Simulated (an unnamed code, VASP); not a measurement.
# GaN in VASP and in the unnamed code

The input INCAR:

```
PREC = Accurate
ENCUT = 520
EDIFF = 1E-6
ISMEAR = 0
SIGMA = 0.05
LREAL = False
LASPH = True
NELM = 60
ALGO = Normal
ISIF = 2
LWAVE = False
LCHARG = False
GGA = PE
NBANDS = 16
```

KPOINTS

```
regular mesh
0
Gamma
  10 10 10
```

File POSCAR:

```
GaN
1.0
    0.0000000000      2.2742384928      2.2742384928
    2.2742384928      0.0000000000      2.2742384928
    2.2742384928      2.2742384928      0.0000000000
Ga N
1 1
Direct
    0.0000000000      0.0000000000      0.0000000000
    0.7500000000      0.7500000000      0.6100858914
```

Input for the unnamed code:

```yaml
crystal:
  lattice:
    - [0.0, 2.2742384928, 2.2742384928]
    - [2.2742384928, 0.0, 2.2742384928]
    - [2.2742384928, 2.2742384928, 0.0]
  atoms:
    - { symbol: Ga, position: [0.0, 0.0, 0.0] }
    - { symbol: "N", position: [0.75, 0.75, 0.6100858914] }
basis:
  ecutwfc: 420
kpoints:
  mp_grid: { grid: [10, 10, 10] }
hamiltonian:
  xc: pbe
scf:
  occupations: { method: gaussian, width: 0.05 }
output:
  forces: true
  stress: true
  eigenvalues: true
```

Alike in both runs: task single point; functional PBE; k mesh 10 × 10 × 10; occupations gaussian, width 0.05 eV; no spin polarisation.

|  | VASP | unnamed code |
| --- | --- | --- |
| version | VASP 6.6.1 | unnamed code |
| potentials or method | VASP PAW PBE potentials, release 64 (Ga_d, N), cutoff 520 eV | scalar-relativistic, plane waves, PAW |
| valence electrons in the cell | 18 | 18 |

```tsv
	VASP	unnamed code	unnamed code less VASP
gap on the k mesh at the Fermi level (eV)	1.29	1.29	+0.002
least direct gap on the mesh (eV)	1.29	1.29	+0.002
pressure (GPa)	20.3	20.9	+0.60
traceless stress, the component that is largest in VASP (GPa)	-24.21	-24.98	-0.769
rms of the force components (eV/Å)	5.053	5.171	+0.1183
```

Atom by atom the forces differ by 0.119 eV/Å (rms over components).

How long it took:

- unnamed code: 3.9 s of wall time on 2 threads of an Arm Neoverse V2, started by `dft run input.yaml --threads 2 --pin off --max-ram 5120MiB --backend cpu --events-out ev --progress --plain --runs-dir out`.

Each time is that of a single run on a shared host, so it is rough. A run may also have computed things that aren't shown. The unnamed code was a development build. These times show the scale of the cost.
